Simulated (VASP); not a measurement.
# Co: single point with LDA

Crystal: Co.

```
Co
1.0
     2.04919    0.00000    0.00000
     0.00000    2.04919    0.00000
     0.00000    0.00000    2.04919
Co
1
Direct
  0.00000 0.00000 0.00000
```

This isn't the form of Co at room conditions, which is hcp.

```
Program                : VASP 6.6.1
Task                   : single point
Functional             : LDA
Potentials or basis    : VASP PAW LDA potentials, release 64 (Co)
Cutoff                 : 600 eV
k mesh                 : 17 × 17 × 17
Occupations            : fermi-dirac, width 0.05 eV
Spin                   : collinear spin, ferromagnetic start
Starting moments       : [1.7] μB
Dipole correction      : no
Further INCAR settings : ALGO = Normal; EDIFF = 1e-06; NBANDS = 14
```

| Item | Value |
| --- | --- |
| Pressure | 94.6 GPa |
| Net moment | 0.00 μB per cell |

Levels at points of the mesh, in eV from the Fermi level:
Spin up:
| k point | band 1 | band 2 | band 3 | band 4 | band 5 | band 6 | band 7 | band 8 | band 9 | band 10 |
| --- | --- | --- | --- | --- | --- | --- | --- | --- | --- | --- |
| (0.00, 0.00, 0.00) | -10.40 | -5.68 | -5.68 | 0.79 | 0.79 | 0.79 | 24.49 | 24.49 | 24.49 | 29.86 |
Spin down:
| k point | band 3 | band 4 | band 5 | band 6 | band 7 | band 8 |
| --- | --- | --- | --- | --- | --- | --- |
| (0.00, 0.00, 0.00) | -5.68 | 0.80 | 0.80 | 0.80 | 24.50 | 24.50 |

It took 34 s on 1 thread of Intel(R) Xeon(R) Processor (Emerald Rapids), on a shared host, peak memory 0.14 GiB.

Caveat: the cell stands under pressure; the moments typed at the start vanished in this run.
